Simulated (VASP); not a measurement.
# Hf7O16 (a cell with a defect) in VASP: single point with PBE

Aim: the single point of Hf7O16 (a cell with a defect) with PBE.

Program: VASP 6.6.1. These are calculated values, not measurements. Logs are shortened: lines on timing, memory, paths and dates and some standing lists are left out, and cuts for length are marked.

### Step 1. The cell of the first run

The cell holds a defect, 23 atoms: a = 7.234 Å, b = 7.234 Å, c = 7.234 Å, α = 60.00°, β = 60.00°, γ = 60.00°.

### Step 2. Single point, PBE, collinear spin (atoms taken out, then relaxed in part)

Input file INCAR:

```
ALGO = Normal
EDIFF = 1E-6
ENCUT = 520
GGA = PE
ISIF = 2
ISMEAR = -1
ISPIN = 2
LASPH = True
LCHARG = False
LMAXMIX = 4
LORBIT = 11
LREAL = Auto
LWAVE = False
MAGMOM = 0 0 0 0 0 0 0 0.5 0.5 0.5 0 0.5 0 0 0 0 0 0 0.5 0 0.5 0.5 0.5
NBANDS = 104
NELECT = 169.0
NELM = 150
PREC = Accurate
SIGMA = 0.01
```

Input file KPOINTS:

```
k-points
0
Gamma
  3 3 3
```

Input file POSCAR:

```
Hf7O16
1.0
    0.0000000000      5.1150000000      5.1150000000
    5.1150000000      0.0000000000      5.1150000000
    5.1150000000      5.1150000000      0.0000000000
Hf O
7 16
Direct
    0.0000000000      0.0000000000      0.5000000000
    0.0000000000      0.5000000000      0.0000000000
    0.0000000000      0.5000000000      0.5000000000
    0.5000000000      0.0000000000      0.0000000000
    0.5000000000      0.0000000000      0.5000000000
    0.5000000000      0.5000000000      0.0000000000
    0.5000000000      0.5000000000      0.5000000000
    0.1365349582      0.1365349582      0.1365349582
    0.1365349582      0.1365349582      0.5903951253
    0.1365349582      0.5903951253      0.1365349582
    0.1373713264      0.6208762245      0.6208762245
    0.5903951253      0.1365349582      0.1365349582
    0.6208762245      0.1373713264      0.6208762245
    0.6208762245      0.6208762245      0.1373713264
    0.6208762245      0.6208762245      0.6208762245
    0.3791237755      0.3791237755      0.3791237755
    0.3791237755      0.3791237755      0.8626286736
    0.3791237755      0.8626286736      0.3791237755
    0.4096048747      0.8634650418      0.8634650418
    0.8626286736      0.3791237755      0.3791237755
    0.8634650418      0.4096048747      0.8634650418
    0.8634650418      0.8634650418      0.4096048747
    0.8634650418      0.8634650418      0.8634650418
```

Potentials or basis: VASP PAW PBE potentials, release 64 (Hf_pv, O).

Started as:

```
$ cat potpaw_PBE.64/Hf_pv/POTCAR potpaw_PBE.64/O/POTCAR > POTCAR
$ mpirun -np 1 vasp_std > vasp.out
```

OUTCAR:

```text
EDIFF = 1E-6
   ENCUT = 520
   GGA = PE
   ISIF = 2
   ISMEAR = -1
   ISPIN = 2
   LASPH = True
   LORBIT = 11
   LREAL = Auto
   NELECT = 169.0
   NELM = 150
   PREC = Accurate

 ion  position               nearest neighbor table
   1  0.000  0.000  0.500-   9 2.16  22 2.16   8 2.16  23 2.16  18 2.24  20 2.24  11 2.24  13 2.24
                             3 3.62   5 3.62   2 3.62   4 3.62   2 3.62   3 3.62   7 3.62   4 3.62
   2  0.000  0.500  0.000-  10 2.16  21 2.16   8 2.16  23 2.16  17 2.24  20 2.24  11 2.24  14 2.24
                             3 3.62   6 3.62   1 3.62   3 3.62   7 3.62   1 3.62   4 3.62   4 3.62
   3  0.000  0.500  0.500-   9 2.16  10 2.16  21 2.16  22 2.16  11 2.24  20 2.24  16 2.24  15 2.24
                             7 3.62   1 3.62   2 3.62   2 3.62   6 3.62   1 3.62   5 3.62   5 3.62
   4  0.500  0.000  0.000-  12 2.16  19 2.16   8 2.16  23 2.16  17 2.24  18 2.24  13 2.24  14 2.24
                             5 3.62   6 3.62   1 3.62   5 3.62   7 3.62   2 3.62   6 3.62   7 3.62
   5  0.500  0.000  0.500-   9 2.16  12 2.16  19 2.16  22 2.16  13 2.24  18 2.24  16 2.24  15 2.24
                             7 3.62   1 3.62   4 3.62   4 3.62   6 3.62   3 3.62   6 3.62   7 3.62
   6  0.500  0.500  0.000-  10 2.16  12 2.16  19 2.16  21 2.16  14 2.24  17 2.24  16 2.24  15 2.24
                             7 3.62   2 3.62   4 3.62   3 3.62   5 3.62   7 3.62   4 3.62   5 3.62
   7  0.500  0.500  0.500-  15 2.14  16 2.14  14 2.14  11 2.14  13 2.14  17 2.14  18 2.14  20 2.14
                             6 3.62   3 3.62   5 3.62   2 3.62   4 3.62   6 3.62   1 3.62   4 3.62
   8  0.137  0.137  0.137-   1 2.16   2 2.16   4 2.16
   9  0.137  0.137  0.590-   1 2.16   3 2.16   5 2.16
  10  0.137  0.590  0.137-   2 2.16   3 2.16   6 2.16
  11  0.137  0.621  0.621-   7 2.14   3 2.24   1 2.24   2 2.24
  12  0.590  0.137  0.137-   4 2.16   5 2.16   6 2.16
  13  0.621  0.137  0.621-   7 2.14   5 2.24   1 2.24   4 2.24
  14  0.621  0.621  0.137-   7 2.14   6 2.24   2 2.24   4 2.24
  15  0.621  0.621  0.621-   7 2.14   5 2.24   6 2.24   3 2.24
  16  0.379  0.379  0.379-   7 2.14   5 2.24   6 2.24   3 2.24
  17  0.379  0.379  0.863-   7 2.14   6 2.24   2 2.24   4 2.24
  18  0.379  0.863  0.379-   7 2.14   5 2.24   1 2.24   4 2.24
  19  0.410  0.863  0.863-   4 2.16   5 2.16   6 2.16
  20  0.863  0.379  0.379-   7 2.14   3 2.24   1 2.24   2 2.24
  21  0.863  0.410  0.863-   2 2.16   3 2.16   6 2.16
  22  0.863  0.863  0.410-   1 2.16   3 2.16   5 2.16
  23  0.863  0.863  0.863-   1 2.16   2 2.16   4 2.16

  LATTYP: Found a face centered cubic cell.
 ALAT       =    10.2300000000

  Lattice vectors:

 A1 = (   0.0000000000,   5.1150000000,   5.1150000000)
 A2 = (   5.1150000000,   0.0000000000,   5.1150000000)
 A3 = (   5.1150000000,   5.1150000000,   0.0000000000)

Analysis of symmetry for initial positions (statically):
=====================================================================
 Subroutine PRICEL returns:
 Original cell was already a primitive cell.

 Routine SETGRP: Setting up the symmetry group for a
 face centered cubic supercell.

 Subroutine GETGRP returns: Found 48 space group operations
 (whereof 48 operations were pure point group operations)
 out of a pool of 48 trial point group operations.

The static configuration has the point symmetry O_h .

Analysis of symmetry for dynamics (positions and initial velocities):
=====================================================================
 Subroutine PRICEL returns:
 Original cell was already a primitive cell.

 Routine SETGRP: Setting up the symmetry group for a
 face centered cubic supercell.

 Subroutine GETGRP returns: Found 48 space group operations
 (whereof 48 operations were pure point group operations)
 out of a pool of 48 trial point group operations.

The dynamic configuration has the point symmetry O_h .

Analysis of structural, dynamic, and magnetic symmetry:
=====================================================================
 Subroutine PRICEL returns:
 Original cell was already a primitive cell.

 Routine SETGRP: Setting up the symmetry group for a
 face centered cubic supercell.

 Subroutine GETGRP returns: Found 48 space group operations
 (whereof 48 operations were pure point group operations)
 out of a pool of 48 trial point group operations.

The overall configuration has the point symmetry O_h .

[... 103 lines left out ...]
   total plane-waves  NPLWV = 157464
   dimension x,y,z NGX =    54 NGY =   54 NGZ =   54
   dimension x,y,z NGXF=   108 NGYF=  108 NGZF=  108
   ions per type =               7  16
   NGX,Y,Z   is equivalent  to a cutoff of  12.41, 12.41, 12.41 a.u.
   NGXF,Y,Z  is equivalent  to a cutoff of  24.82, 24.82, 24.82 a.u.
 SYSTEM =  unknown system
   PREC   = accura    normal or accurate (medium, high low for compatibility)
   ISTART =      0    job   : 0-new  1-cont  2-samecut
   ICHARG =      2    charge: 1-file 2-atom 10-const
   ISPIN  =      2    spin polarized calculation?
   LNONCOLLINEAR =      F non collinear calculations
   LSORBIT =      F    spin-orbit coupling
   LASPH  =      T    aspherical Exc in radial PAW
   ENCUT  =  520.0 eV  38.22 Ry    6.18 a.u.  13.45 13.45 13.45*2*pi/ulx,y,z
   NELM   =    150;   NELMIN=  2; NELMDL= -5     # of ELM steps
   EDIFF  = 0.1E-05   stopping-criterion for ELM
   LREAL  =      T    real-space projection
   EDIFFG = 0.1E-04   stopping-criterion for IOM
   NSW    =      0    number of steps for IOM
[... 5 lines left out ...]
   TEBEG  =    0.0;   TEEND  =   0.0 temperature during run
   PSTRESS=    0.0 pullay stress
   NELECT =     169.0000    total number of electrons
   NUPDOWN=      -1.0000    fix difference up-down
   EMIN   =  10.00;   EMAX   =-10.00  energy-range for DOS
   EFERMI =   0.00;   METHOD = LEGACY
   ISMEAR =    -1;   SIGMA  =   0.01  broadening in eV -4-tet -1-fermi 0-gaus
   EFERMI_NEDOS =   21; number of points for ismear=-14 and -15
   IALGO  =     38    algorithm
   IMIX   =      4    mixing-type and parameters
     AMIX     =   0.40;   BMIX     =  1.00
     AMIX_MAG =   1.60;   BMIX_MAG =  1.00
  volume/ion in A,a.u.               =      11.64        78.53
  Fermi-wavevector in a.u.,A,eV,Ry     =   1.404477  2.654077 26.838265  1.972557
  Thomas-Fermi vector in A             =   2.527035
   LORBIT       =     11    0 simple, 1 ext, 2 COOP (PROOUT), +10 PAW based schemes
   GGA     = PE    functional components
   LHFCALC =     F    Hartree Fock is set to
   AEXX    =    0.0000 exact exchange contribution
   IVDW    =     0    specifies the selected vdW correction
   LEPSILON=     F    determine dielectric tensor
   LRPA    =     F    only Hartree local field effects (RPA)
 spin polarized calculation
  energy-cutoff  :      520.00
  volume of cell :      267.65
 maximum number of plane-waves:      7239
 NGX is ok and might be reduce to    54
   NGX = 27   NGY = 27   NGZ = 27

 number of electron     169.0000033 magnetization       0.4019640

 number of electron     169.0000034 magnetization      -0.2886171

 Free energy of the ion-electron system (eV)
  ---------------------------------------------------
  ext. energy  EPLUGINS =         0.00000000
  ---------------------------------------------------
  free energy    TOTEN  =      -207.84354706 eV

  energy without entropy =     -207.83926878  energy(sigma->0) =     -207.84140792

 E-fermi :   3.0650     XC(G=0): -11.3199

 val. band max:        3.0619786877   @ k =   0.3333   0.3333   0.0000
 cond. band min:       3.0746312675   @ k =   0.3333   0.0000   0.0000
 fundamental gap:      0.0126525799
 Fermi energy:         3.0650308241

 spin component 1

 k-point     1 :       0.0000    0.0000    0.0000
  band No.  band energies     occupation
      1     -27.0883      1.00000
      2     -27.0883      1.00000
      3     -27.0883      1.00000
      4     -27.0479      1.00000
      5     -26.9732      1.00000
      6     -26.9732      1.00000
[... 385 lines left out ...]
     95       8.1182      0.00000
     96       8.1705      0.00000
 Fermi energy:         3.0650308241

 spin component 2

 k-point     1 :       0.0000    0.0000    0.0000
  band No.  band energies     occupation
      1     -27.0875      1.00000
      2     -27.0875      1.00000
      3     -27.0875      1.00000
      4     -27.0468      1.00000
      5     -26.9721      1.00000
      6     -26.9721      1.00000
[... 385 lines left out ...]
     95       8.1160      0.00000
     96       8.1636      0.00000
 [bands above 96 left out]

------------------------ aborting loop because EDIFF is reached ----------------------------------------

  FORCE on cell =-STRESS in cart. coord.  units (eV):
  Direction    XX          YY          ZZ          XY          YZ          ZX
  --------------------------------------------------------------------------------------
  -------------------------------------------------------------------------------------
  Total       22.5507991     22.5507991     22.5507991     -0.0000000     -0.0000000      0.0000000
  in kB      134.9912469    134.9912469    134.9912469     -0.0000000     -0.0000000      0.0000000
  external PRESSURE =     134.9912469 kB  Pullay stress =       0.0000000 kB

 VOLUME and BASIS-vectors are now :
 -----------------------------------------------------------------------------
  energy-cutoff  :      520.00
  volume of cell :      267.65
      direct lattice vectors                 reciprocal lattice vectors
     0.000000000  5.115000000  5.115000000    -0.097751711  0.097751711  0.097751711
     5.115000000  0.000000000  5.115000000     0.097751711 -0.097751711  0.097751711
     5.115000000  5.115000000  0.000000000     0.097751711  0.097751711 -0.097751711

 POSITION                                       TOTAL-FORCE (eV/Angst)
 -----------------------------------------------------------------------------------
      2.55750      2.55750      0.00000        -0.000000      0.000000     -0.000000
      2.55750      0.00000      2.55750        -0.000000      0.000000     -0.000000
      5.11500      2.55750      2.55750        -0.000000      0.000000     -0.000000
      0.00000      2.55750      2.55750        -0.000000      0.000000     -0.000000
      2.55750      5.11500      2.55750        -0.000000      0.000000     -0.000000
      2.55750      2.55750      5.11500        -0.000000      0.000000     -0.000000
[... 15 lines left out ...]
      6.51175      6.51175      8.83325         0.057794      0.057794     -0.057794
      8.83325      8.83325      8.83325        -0.057794     -0.057794     -0.057794
 -----------------------------------------------------------------------------------
    total drift:                               -0.000000     -0.000000      0.000000

  FREE ENERGIE OF THE ION-ELECTRON SYSTEM (eV)
  ---------------------------------------------------
  free  energy   TOTEN  =      -207.8435470625 eV

  energy  without entropy=     -207.8392687804  energy(sigma->0) =     -207.84140792

 total charge

# of ion       s       p       d       tot
------------------------------------------
    1        0.302   6.596   1.446   8.344
    2        0.302   6.596   1.446   8.344
    3        0.302   6.596   1.446   8.344
    4        0.302   6.596   1.446   8.344
    5        0.302   6.596   1.446   8.344
    6        0.302   6.596   1.446   8.344
[... 15 lines left out ...]
   22        1.567   3.520   0.000   5.087
   23        1.567   3.520   0.000   5.087
--------------------------------------------------
tot         27.220 102.939  10.240 140.400

 magnetization (x)

# of ion       s       p       d       tot
------------------------------------------
    1        0.000   0.000   0.003   0.003
    2        0.000   0.000   0.003   0.003
    3        0.000   0.000   0.003   0.003
    4        0.000   0.000   0.003   0.003
    5        0.000   0.000   0.003   0.003
    6        0.000   0.000   0.003   0.003
[... 15 lines left out ...]
   22       -0.000  -0.020   0.000  -0.020
   23       -0.000  -0.020   0.000  -0.020
--------------------------------------------------
tot         -0.003  -0.256   0.017  -0.243
```

Wall time 11 min (1 thread of Oxide Virtual Turin-like, shared host); peak memory 0.56 GiB.

What came out:

```
Free energy                                           : -207.8435 eV
Largest force                                         : 0.100 eV/Å
Net moment                                            : -0.29 μB per cell
Valence electrons inside the program's atomic spheres : Hf 8.34, 8.62 (each value once); O 5.09, 5.13 (each value once)
```

Forces on the atoms (eV/Å):
```
Hf   0.000  0.000  0.000
Hf   0.000  0.000  0.000
Hf   0.000  0.000  0.000
Hf   0.000  0.000  0.000
Hf   0.000  0.000  0.000
Hf   0.000  0.000  0.000
Hf   0.000  0.000  0.000
O    0.058  0.058  0.058
O   -0.058 -0.058  0.058
O   -0.058  0.058 -0.058
O    0.017 -0.017 -0.017
O    0.058 -0.058 -0.058
O   -0.017  0.017 -0.017
O   -0.017 -0.017  0.017
O    0.017  0.017  0.017
O   -0.017 -0.017 -0.017
O    0.017  0.017 -0.017
O    0.017 -0.017  0.017
O   -0.058  0.058  0.058
O   -0.017  0.017  0.017
O    0.058 -0.058  0.058
O    0.058  0.058 -0.058
O   -0.058 -0.058 -0.058
```

Caveat: the cell carries a net charge on a neutralising background, which shifts energy and pressure; the cell differs from its parent crystal (atoms taken out, then relaxed in part); the cell is charged against a uniform background, so pressure and absolute levels hang on convention; spin-orbit coupling is left out, which moves the levels of the heavy elements.
